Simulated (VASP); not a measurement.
Write the native input for VASP 6.6.1 that does the following.

```yaml
Task: single point
Functional: r2SCAN50
Potentials_or_basis: VASP PAW PBE potentials, release 64 (Ga_d, B)
Cutoff: 520 eV
k_mesh: 5 × 5 × 4
Occupations: fermi-dirac, width 0.05 eV
Spin: no spin polarisation
Dipole_correction: no
Grid_for_exact_exchange_PRECFOCK: Normal
Further_INCAR_settings: ALGO = Normal; EDIFF = 1e-07; NBANDS = 15
Share_of_exact_exchange: 0.5
```

Crystal: GaB.

```
Ga B
1.0
     2.71824    0.00000    0.00000
     0.00000    2.71824    0.00000
     0.00000    0.00000    3.23621
Ga B
1 1
Direct
  0.50000 0.50000 0.50000
  0.00000 0.00000 0.00000
```

These files were run (other wordings do the same):

POSCAR

```
GaB
1.0
    2.7182400000      0.0000000000      0.0000000000
    0.0000000000      2.7182400000      0.0000000000
    0.0000000000      0.0000000000      3.2362100000
Ga B
1 1
Direct
    0.5000000000      0.5000000000      0.5000000000
    0.0000000000      0.0000000000      0.0000000000
```

INCAR.step1

```
SYSTEM = GaB
ALGO = Normal ; EDIFF = 1E-5
ENCUT = 520 ; GGA = PE
ISIF = 2 ; ISMEAR = -1
LASPH = .True. ; LREAL = .False.
LWAVE = .True. ; NBANDS = 15
NELM = 60 ; PREC = Accurate
SIGMA = 0.05
```

INCAR.step2

```
SYSTEM = GaB
AEXX = 0.5 ; ALGO = Normal
EDIFF = 1E-7 ; ENCUT = 520
ISIF = 2 ; ISMEAR = -1
ISTART = 1 ; LASPH = .True.
LCHARG = .True. ; LELF = .True.
LHFCALC = .True. ; LMIXTAU = .True.
LREAL = .False. ; LVHAR = .True.
LWAVE = .False. ; METAGGA = R2SCAN
NBANDS = 15 ; NELM = 60
PREC = Accurate ; PRECFOCK = Normal
SIGMA = 0.05
```

KPOINTS

```
k-points
0
Gamma
  5 5 4
  0 0 0
```

Potentials or basis: VASP PAW PBE potentials, release 64 (Ga_d, B).

Command:

```bash
$ cat potpaw_PBE.64/Ga_d/POTCAR potpaw_PBE.64/B/POTCAR > POTCAR
$ cp INCAR.step1 INCAR
$ mpirun -np 1 vasp_std > vasp.out
$ cp INCAR.step2 INCAR
$ mpirun -np 1 vasp_std > vasp.out
```

It gave:

```json
{
 "Pressure": "-7.6 GPa",
 "Band gap on the k mesh": "zero (bands 8 and 9 overlap by 10.57 eV)"
}
```

Caveat: the k points lie up to 0.49 Å⁻¹ apart, too coarse for converged energies and pressures of a metal; the PAW data sets were made with another functional, which shifts forces and pressure a little.

It took 8.6 min on 1 thread of AMD EPYC 7R13 Processor (Zen 3), with other jobs on the host, peak memory 0.11 GiB.
